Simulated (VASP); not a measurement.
# ZnO in VASP: notebook

Runs on ZnO. Level: PBE+D3(BJ). Tasks: single point.

All numbers are computed with VASP 6.6.1; they aren't measurements. Logs are shortened: lines on timing, memory, paths and dates and some standing lists are left out, and cuts for length are marked.

## (1) The cell of the first run

The cell holds a slab with vacuum, 4 atoms: a = 3.272 Å, b = 3.272 Å, c = 17.500 Å, α = 90.00°, β = 90.00°, γ = 120.00°.

## (2) Single point, PBE+D3(BJ) (layers slid over each other)

Contents of INCAR:

```
ALGO     = Normal         # electronic algorithm
DIPOL    = 0.5 0.5 0.377
EDIFF    = 1E-6           # SCF threshold, eV
ENCUT    = 520            # plane-wave cutoff, eV
GGA      = PE             # functional
GGA_COMPAT= False        
IDIPOL   = 3            
ISIF     = 2              # what is computed and relaxed
ISMEAR   = 0              # smearing method
IVDW     = 12             # dispersion correction
LASPH    = True           # aspherical terms in the spheres
LCHARG   = True           # write CHGCAR
LDIPOL   = True         
LELF     = True           # ELF
LREAL    = False          # projectors in reciprocal space
LVACPOTAV= True         
LVHAR    = True         
LWAVE    = False          # write WAVECAR
NBANDS   = 26             # bands
NELM     = 120            # most SCF steps
NELMDL   = -8           
PREC     = Accurate       # precision mode
SIGMA    = 0.05           # smearing width, eV
```

Contents of KPOINTS:

```
k-points
0
Gamma
  9 9 1
```

Contents of POSCAR:

```
ZnO
1.0
    3.2718507653      0.0000000000      0.0000000000
   -1.6359253827      2.8335058801      0.0000000000
    0.0000000000      0.0000000000     17.5000000000
Zn O
2 2
Direct
    0.3333333333      0.6666666667      0.2571428571
    1.0000000000      1.0000000000      0.4971428571
    0.6666666667      0.3333333333      0.2571428571
    0.6666666667      1.3333333333      0.4971428571
```

Potentials or basis: VASP PAW PBE potentials, release 64 (Zn, O).

Run with:

```sh
cat potpaw_PBE.64/Zn/POTCAR potpaw_PBE.64/O/POTCAR > POTCAR
mpirun -np 1 vasp_std > vasp.out
```

OUTCAR:

```text
EDIFF = 1E-6
   ENCUT = 520
   GGA = PE
   ISIF = 2
   ISMEAR = 0
   IVDW = 12
   LASPH = True
   LREAL = False
   NELM = 120
   NELMDL = -8
   PREC = Accurate
 IVDW          = 12

 ion  position               nearest neighbor table
   1  0.333  0.667  0.257-   3 1.89   3 1.89   3 1.89
   2  0.000  0.000  0.497-   4 1.89   4 1.89   4 1.89
   3  0.667  0.333  0.257-   1 1.89   1 1.89   1 1.89
   4  0.667  0.333  0.497-   2 1.89   2 1.89   2 1.89

  LATTYP: Found a hexagonal cell.
 ALAT       =     3.2718507653
 C/A-ratio  =     5.3486547081

  Lattice vectors:

 A1 = (   3.2718507653,   0.0000000000,   0.0000000000)
 A2 = (  -1.6359253827,   2.8335058801,   0.0000000000)
 A3 = (   0.0000000000,   0.0000000000,  17.5000000000)

Analysis of symmetry for initial positions (statically):
=====================================================================
 Subroutine PRICEL returns:
 Original cell was already a primitive cell.

 Routine SETGRP: Setting up the symmetry group for a
 hexagonal supercell.

 Subroutine GETGRP returns: Found 12 space group operations
 (whereof  6 operations were pure point group operations)
 out of a pool of 24 trial point group operations.

The static configuration has the point symmetry C_3v.
 The point group associated with its full space group is D_3d.

Analysis of symmetry for dynamics (positions and initial velocities):
=====================================================================
 Subroutine PRICEL returns:
 Original cell was already a primitive cell.

 Routine SETGRP: Setting up the symmetry group for a
 hexagonal supercell.

 Subroutine GETGRP returns: Found 12 space group operations
 (whereof  6 operations were pure point group operations)
 out of a pool of 24 trial point group operations.

The dynamic configuration has the point symmetry C_3v.
 The point group associated with its full space group is D_3d.

 Subroutine INISYM returns: Found 12 space group operations
 (whereof  6 operations are pure point group operations),
 and found     1 'primitive' translations

----------------------------------------------------------------------------------------

                                     Primitive cell

  volume of cell :     162.2391

  direct lattice vectors                    reciprocal lattice vectors
     3.271850765  0.000000000  0.000000000     0.305637412  0.176459842  0.000000000
    -1.635925383  2.833505880  0.000000000     0.000000000  0.352919684  0.000000000
     0.000000000  0.000000000 17.500000000     0.000000000  0.000000000  0.057142857

  length of vectors
     3.271850765  3.271850765 17.500000000     0.352919684  0.352919684  0.057142857

  position of ions in fractional coordinates (direct lattice)
     0.333333333  0.666666667  0.257142857
     0.000000000  0.000000000  0.497142857
     0.666666667  0.333333333  0.257142857
     0.666666667  0.333333333  0.497142857

  ion indices of the primitive-cell ions
   primitive index   ion index
                 1           1
                 2           2
                 3           3
                 4           4

----------------------------------------------------------------------------------------

 KPOINTS: k-points

Automatic generation of k-mesh.
 Grid dimensions read from file:
 generate k-points for:    9    9    1

 Generating k-lattice:

  Cartesian coordinates                     Fractional coordinates (reciprocal lattice)
     0.033959712  0.019606649  0.000000000     0.111111111 -0.000000000  0.000000000
     0.000000000  0.039213298  0.000000000     0.000000000  0.111111111  0.000000000
     0.000000000  0.000000000  0.057142857     0.000000000  0.000000000  1.000000000

  Length of vectors
     0.039213298  0.039213298  0.057142857

  Shift w.r.t. Gamma in fractional coordinates (k-lattice)
     0.000000000  0.000000000  0.000000000

 Subroutine IBZKPT returns following result:
 ===========================================

 Found     12 irreducible k-points:

 Following reciprocal coordinates:
            Coordinates               Weight
  0.000000  0.000000  0.000000      1.000000
  0.111111  0.000000  0.000000      6.000000
  0.222222 -0.000000  0.000000      6.000000
  0.333333  0.000000  0.000000      6.000000
  0.444444 -0.000000  0.000000      6.000000
  0.111111  0.111111  0.000000      6.000000
  0.222222  0.111111  0.000000     12.000000
  0.333333  0.111111  0.000000     12.000000
  0.444444  0.111111  0.000000      6.000000
  0.222222  0.222222  0.000000      6.000000
  0.333333  0.222222  0.000000     12.000000
  0.333333  0.333333  0.000000      2.000000
   k-points           NKPTS =     12   k-points in BZ     NKDIM =     12   number of bands    NBANDS=     26
   number of dos      NEDOS =    301   number of ions     NIONS =      4
   total plane-waves  NPLWV =  80640
   dimension x,y,z NGX =    24 NGY =   24 NGZ =  140
   dimension x,y,z NGXF=    48 NGYF=   48 NGZF=  280
   ions per type =               2   2
   NGX,Y,Z   is equivalent  to a cutoff of  12.19, 12.19, 13.30 a.u.
   NGXF,Y,Z  is equivalent  to a cutoff of  24.39, 24.39, 26.60 a.u.
 SYSTEM =  unknown system
   PREC   = accura    normal or accurate (medium, high low for compatibility)
   ISTART =      0    job   : 0-new  1-cont  2-samecut
   ICHARG =      2    charge: 1-file 2-atom 10-const
   ISPIN  =      1    spin polarized calculation?
   LNONCOLLINEAR =      F non collinear calculations
   LSORBIT =      F    spin-orbit coupling
   LASPH  =      T    aspherical Exc in radial PAW
   ENCUT  =  520.0 eV  38.22 Ry    6.18 a.u.   6.08  6.08 32.54*2*pi/ulx,y,z
   NELM   =    120;   NELMIN=  2; NELMDL= -8     # of ELM steps
   EDIFF  = 0.1E-05   stopping-criterion for ELM
   LREAL  =      F    real-space projection
   EDIFFG = 0.1E-04   stopping-criterion for IOM
   NSW    =      0    number of steps for IOM
   IBRION =     -1    ionic relax: 0-MD 1-quasi-New 2-CG
   NFREE  =      0    steps in history (QN), initial steepest desc. (CG)
   ISIF   =      2    stress and relaxation
   ISYM   =      2    0-nonsym 1-usesym 2-fastsym
   POTIM  = 0.5000    time-step for ionic-motion
   TEBEG  =    0.0;   TEEND  =   0.0 temperature during run
   PSTRESS=    0.0 pullay stress
   NELECT =      36.0000    total number of electrons
   NUPDOWN=      -1.0000    fix difference up-down
   EMIN   =  10.00;   EMAX   =-10.00  energy-range for DOS
   EFERMI =   0.00;   METHOD = LEGACY
   ISMEAR =     0;   SIGMA  =   0.05  broadening in eV -4-tet -1-fermi 0-gaus
   EFERMI_NEDOS =   21; number of points for ismear=-14 and -15
   IALGO  =     38    algorithm
   IMIX   =      4    mixing-type and parameters
     AMIX     =   0.40;   BMIX     =  1.00
     AMIX_MAG =   1.60;   BMIX_MAG =  1.00
  volume/ion in A,a.u.               =      40.56       273.71
  Fermi-wavevector in a.u.,A,eV,Ry     =   0.991114  1.872935 13.365108  0.982308
  Thomas-Fermi vector in A             =   2.122833
   LORBIT       =      0    0 simple, 1 ext, 2 COOP (PROOUT), +10 PAW based schemes
   GGA     = PE    functional components
   LHFCALC =     F    Hartree Fock is set to
   AEXX    =    0.0000 exact exchange contribution
   IVDW    =    12    specifies the selected vdW correction
   LEPSILON=     F    determine dielectric tensor
   LRPA    =     F    only Hartree local field effects (RPA)
 non-spin polarized calculation
 Gauss-broadening in eV      SIGMA  =   0.05
  energy-cutoff  :      520.00
  volume of cell :      162.24
 maximum number of plane-waves:      4400
   NGX = 13   NGY = 13   NGZ = 65

 number of electron      36.0000051 magnetization

 dipolmoment           0.000000      0.000000     -0.000003 electrons x Angstroem

 Free energy of the ion-electron system (eV)
  ---------------------------------------------------
  ext. energy  EPLUGINS =         0.00000000
  ---------------------------------------------------
  free energy    TOTEN  =       -16.95875904 eV

  energy without entropy =      -16.95875904  energy(sigma->0) =      -16.95875904

 E-fermi :  -3.0150     XC(G=0):  -4.2151

 val. band max:       -3.3177803477   @ k =   0.0000   0.0000   0.0000
 cond. band min:      -1.9759389984   @ k =   0.0000   0.0000   0.0000
 fundamental gap:      1.3418413494
 Fermi energy:        -3.0149640257

 k-point     1 :       0.0000    0.0000    0.0000
  band No.  band energies     occupation
      1     -20.8599      2.00000
      2     -20.8495      2.00000
      3      -9.4955      2.00000
      4      -9.4955      2.00000
      5      -9.4939      2.00000
      6      -9.4939      2.00000
[... 18 lines left out ...]
     25       4.0898      0.00000
     26       6.9106      0.00000

 k-point     2 :       0.1111    0.0000    0.0000
  band No.  band energies     occupation
      1     -20.8043      2.00000
      2     -20.7943      2.00000
      3      -9.5206      2.00000
      4      -9.5179      2.00000
      5      -9.4121      2.00000
      6      -9.4105      2.00000
[... 18 lines left out ...]
     25       4.2098      0.00000
     26       7.0016      0.00000

 k-point     3 :       0.2222   -0.0000    0.0000
  band No.  band energies     occupation
      1     -20.6608      2.00000
      2     -20.6520      2.00000
      3      -9.5431      2.00000
      4      -9.5379      2.00000
      5      -9.1794      2.00000
      6      -9.1776      2.00000
[... 18 lines left out ...]
     25       4.8869      0.00000
     26       7.1100      0.00000

 k-point     4 :       0.3333    0.0000    0.0000
  band No.  band energies     occupation
      1     -20.4927      2.00000
      2     -20.4853      2.00000
      3      -9.4698      2.00000
      4      -9.4629      2.00000
      5      -8.8618      2.00000
      6      -8.8602      2.00000
[... 18 lines left out ...]
     25       5.5098      0.00000
     26       6.0770      0.00000

 k-point     5 :       0.4444   -0.0000    0.0000
  band No.  band energies     occupation
      1     -20.3801      2.00000
      2     -20.3736      2.00000
      3      -9.3195      2.00000
      4      -9.3131      2.00000
      5      -8.6217      2.00000
      6      -8.6053      2.00000
[... 18 lines left out ...]
     25       5.7312      0.00000
     26       5.9253      0.00000

 k-point     6 :       0.1111    0.1111    0.0000
  band No.  band energies     occupation
      1     -20.7047      2.00000
      2     -20.6955      2.00000
      3      -9.5429      2.00000
      4      -9.5385      2.00000
      5      -9.2520      2.00000
      6      -9.2504      2.00000
[... 18 lines left out ...]
     25       4.6764      0.00000
     26       7.2028      0.00000

 k-point     7 :       0.2222    0.1111    0.0000
  band No.  band energies     occupation
      1     -20.5486      2.00000
      2     -20.5407      2.00000
      3      -9.5048      2.00000
      4      -9.4986      2.00000
      5      -8.9646      2.00000
      6      -8.9630      2.00000
[... 18 lines left out ...]
     25       5.5254      0.00000
     26       6.3790      0.00000

 k-point     8 :       0.3333    0.1111    0.0000
  band No.  band energies     occupation
      1     -20.4077      2.00000
      2     -20.4011      2.00000
      3      -9.3542      2.00000
      4      -9.3484      2.00000
      5      -8.6432      2.00000
      6      -8.6417      2.00000
[... 18 lines left out ...]
     25       5.5613      0.00000
     26       5.8549      0.00000

 k-point     9 :       0.4444    0.1111    0.0000
  band No.  band energies     occupation
      1     -20.3512      2.00000
      2     -20.3450      2.00000
      3      -9.2381      2.00000
      4      -9.2336      2.00000
      5      -8.6249      2.00000
      6      -8.6010      2.00000
[... 18 lines left out ...]
     25       6.2533      0.00000
     26       6.4984      0.00000

 k-point    10 :       0.2222    0.2222    0.0000
  band No.  band energies     occupation
      1     -20.4193      2.00000
      2     -20.4125      2.00000
      3      -9.3598      2.00000
      4      -9.3546      2.00000
      5      -8.6431      2.00000
      6      -8.6417      2.00000
[... 18 lines left out ...]
     25       5.8016      0.00000
     26       6.0544      0.00000

 k-point    11 :       0.3333    0.2222    0.0000
  band No.  band energies     occupation
      1     -20.3339      2.00000
      2     -20.3279      2.00000
      3      -9.1627      2.00000
      4      -9.1605      2.00000
      5      -8.6052      2.00000
      6      -8.5808      2.00000
[... 18 lines left out ...]
     25       6.2812      0.00000
     26       6.4408      0.00000

 k-point    12 :       0.3333    0.3333    0.0000
  band No.  band energies     occupation
      1     -20.3050      2.00000
      2     -20.2993      2.00000
      3      -9.0542      2.00000
      4      -9.0541      2.00000
      5      -8.6052      2.00000
      6      -8.5809      2.00000
[... 18 lines left out ...]
     25       6.3447      0.00000
     26       7.0611      0.00000

------------------------ aborting loop because EDIFF is reached ----------------------------------------

 Edisp (eV)   -0.41546

 E8    (eV) :    -0.1606

  FORCE on cell =-STRESS in cart. coord.  units (eV):
  Direction    XX          YY          ZZ          XY          YZ          ZX
  --------------------------------------------------------------------------------------
  -------------------------------------------------------------------------------------
  Total       0.36927     0.36927    -0.31135    -0.00000     0.00000     0.00000
  in kB       3.64673     3.64673    -3.07468    -0.00000     0.00000     0.00000
  external pressure =        1.41 kB  Pullay stress =        0.00 kB

 VOLUME and BASIS-vectors are now :
 -----------------------------------------------------------------------------
  energy-cutoff  :      520.00
  volume of cell :      162.24
      direct lattice vectors                 reciprocal lattice vectors
     3.271850765  0.000000000  0.000000000     0.305637412  0.176459842  0.000000000
    -1.635925383  2.833505880  0.000000000     0.000000000  0.352919684  0.000000000
     0.000000000  0.000000000 17.500000000     0.000000000  0.000000000  0.057142857

 POSITION                                       TOTAL-FORCE (eV/Angst)
 -----------------------------------------------------------------------------------
     -0.00000      1.88900      4.50000         0.000000     -0.000000      0.062349
      0.00000      0.00000      8.70000        -0.000000      0.000000     -0.062349
      1.63593      0.94450      4.50000         0.000000     -0.000000      0.000464
      1.63593      0.94450      8.70000        -0.000000      0.000000     -0.000464
 -----------------------------------------------------------------------------------
    total drift:                               -0.000000      0.000001     -0.000090

  FREE ENERGIE OF THE ION-ELECTRON SYSTEM (eV)
  ---------------------------------------------------
  free  energy   TOTEN  =       -17.3742228452 eV

  energy  without entropy=      -17.3742228452  energy(sigma->0) =      -17.37422285

 vacuum level on the upper side and lower side of the slab         1.855         1.855
```

It took 2 min on 1 thread of Intel Xeon 8259CL, shared host; peak memory 0.29 GiB.

What came out:

* Free energy: -17.3742 eV
* Largest force: 0.062 eV/Å
* Band gap on the k mesh: 1.34 eV
* Dispersion energy per atom: -0.104 eV

Forces in eV/Å, atoms in the order of the input:
```
Zn   0.000  0.000  0.062
Zn   0.000  0.000 -0.062
O    0.000  0.000  0.000
O    0.000  0.000  0.000
```

Caveat: the cell differs from its parent crystal (layers slid over each other).

## (3) Single point, PBE+D3(BJ)

Contents of INCAR:

```
SYSTEM = ZnO
PREC = Accurate ; ENCUT = 520
EDIFF = 1E-6 ; ISMEAR = 0
SIGMA = 0.05 ; LREAL = .FALSE.
LASPH = .TRUE. ; NELM = 120
ALGO = Normal ; ISIF = 2
LWAVE = .FALSE. ; LCHARG = .FALSE.
LDIPOL = .TRUE. ; IDIPOL = 3
DIPOL = 0.5 0.5 0.377 ; GGA = PE
IVDW = 12 ; NBANDS = 26
GGA_COMPAT = .FALSE. ; NELMDL = -8
```

Contents of KPOINTS:

```
regular mesh
0
G
  9 9 1
  0 0 0
```

Contents of POSCAR:

```
ZnO
1.0
    3.2718507653      0.0000000000      0.0000000000
   -1.6359253827      2.8335058801      0.0000000000
    0.0000000000      0.0000000000     17.5000000000
Zn O
2 2
Direct
    0.3333333333      0.6666666667      0.2571428571
    0.6666666667      1.3333333333      0.4971428571
    0.6666666667      0.3333333333      0.2571428571
    0.3333333333      1.6666666667      0.4971428571
```

Potentials or basis: VASP PAW PBE potentials, release 64 (Zn, O).

Run with:

```sh
cat potpaw_PBE.64/Zn/POTCAR potpaw_PBE.64/O/POTCAR > POTCAR
mpirun -np 1 vasp_std > vasp.out
```

It took 2 min on 1 thread of Intel Xeon 8259CL, shared host; peak memory 0.29 GiB.

It converged, with:

- Free energy: -17.3908 eV
- Largest force: 0.081 eV/Å
- Band gap on the k mesh: 1.36 eV
- Dispersion energy per atom: -0.104 eV

Forces on the atoms (eV/Å):
```
Zn   0.000  0.000  0.081
Zn   0.000  0.000 -0.081
O    0.000  0.000  0.019
O    0.000  0.000 -0.019
```

Levels at points of the mesh, in eV from the valence-band top:
```
           k point  band 16  band 17  band 18  band 19  band 20  band 21
(0.00, 0.00, 0.00)     0.00     0.00     0.00     1.36     2.09     4.47
```
